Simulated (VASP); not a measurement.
Crystal: TlBr.

```
Tl Br
1.0
     3.98000    0.00000    0.00000
     0.00000    3.98000    0.00000
     0.00000    0.00000    3.98000
Tl Br
1 1
Cartesian
  0.0000 0.0000 0.0000
  1.9900 1.9900 1.9900
```

| Property | Result |
| --- | --- |
| Program | VASP 6.6.1 |
| Task | relaxation of cell and atoms |
| Functional | PBE-based screened hybrid with 25 % exact exchange |
| Potentials or basis | VASP PAW PBE potentials, release 64 (Tl_d, Br) |
| Cutoff | 500 eV |
| k mesh | 4 × 4 × 4 |
| Occupations | fermi-dirac, width 0.05 eV |
| Spin | no spin polarisation |

At the start: pressure 1.0 GPa; volume 31.52 Å³/atom.

Task: Where does the relaxation end?

Result: Over 3 steps the energy falls by 4.3 meV/atom and the volume is 32.96 Å³/atom (+4.6 %); space group Pm-3m (No. 221, to 0.1 Å) before and after.

Step by step:
```tsv
step	energy change (eV)	largest force (eV/Å)	pressure (GPa)	volume (Å³)
1	0.0000	0.0000	1.00	63.04
2	-0.0075	0.0000	0.34	64.86
3	-0.0086	0.0000	-0.01	65.92
```

Final structure:
```xyz
2
Lattice="4.0397 0.0000 0.0000 0.0000 4.0397 0.0000 0.0000 0.0000 4.0397" Properties=species:S:1:pos:R:3 pbc="T T T"
Tl    0.0000    0.0000    0.0000
Br    2.0198    2.0198    2.0198
```

Caveat: the PAW data sets were made with another functional, which shifts forces and pressure a little.

Cost: the VASP run behind this (2 atoms in its input) took 38 min of wall time on one MPI rank of AMD EPYC 7R43 (Zen 3). Command: `mpirun -np 1 vasp_std > vasp.out`. The host was shared with other jobs, which can slow a run.
